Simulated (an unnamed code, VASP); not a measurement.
# Two plane-wave programs on Cu

```xyz
1
Lattice="0.0000 1.8075 1.7533 1.8075 0.0000 1.7533 1.8075 1.8075 0.0000" Properties=species:S:1:pos:R:3 pbc="T T T"
Cu    0.0000    0.0000    0.0000
```

Change from the starting cell: strain +0.000 along x and y, -0.030 along z, atoms carried along.

Alike in both runs: task single point; functional r2SCAN; k mesh 22 × 22 × 22; occupations gaussian, width 0.15 eV; no spin polarisation.

|  | VASP | unnamed code |
| --- | --- | --- |
| version | VASP 6.6.1 | unnamed code |
| potentials or method | VASP PAW PBE potentials, release 64 (Cu) | scalar-relativistic, plane waves, PAW |
| plane-wave cutoff (eV) | 520 | 500 |
| valence electrons in the cell | 11 | 19 |

```tsv
	VASP	unnamed code	unnamed code less VASP
gap on the k mesh at the Fermi level (eV)	none	none	-
pressure (GPa)	0.4	-0.2	-0.61
traceless stress, the component that is largest in VASP (GPa)	1.13	1.13	+0.002
```

VASP's potentials were made for PBE, not for r2SCAN. A gap of «none» marks a metal or a gap that the smearing closes. With one functional, cell and mesh, what is left measures potentials, basis and numerics. VASP's potentials hold 11 valence electrons a cell and the unnamed code's 19, so a difference there can come from the potentials and not from the codes.

Time and hardware:

- unnamed code: 35 s of wall time on 1 thread of an Intel Xeon at 2.5 GHz (Skylake/Cascade Lake), started by `dft run input.yaml --threads 1 --pin off --max-ram 2560MiB --backend cpu --events-out ev --progress --plain --runs-dir out`.

Each time is that of a single run on a host shared with other jobs, which can slow it. A time includes anything else that the run computed. The unnamed code was a development build. These times show the scale of the cost.
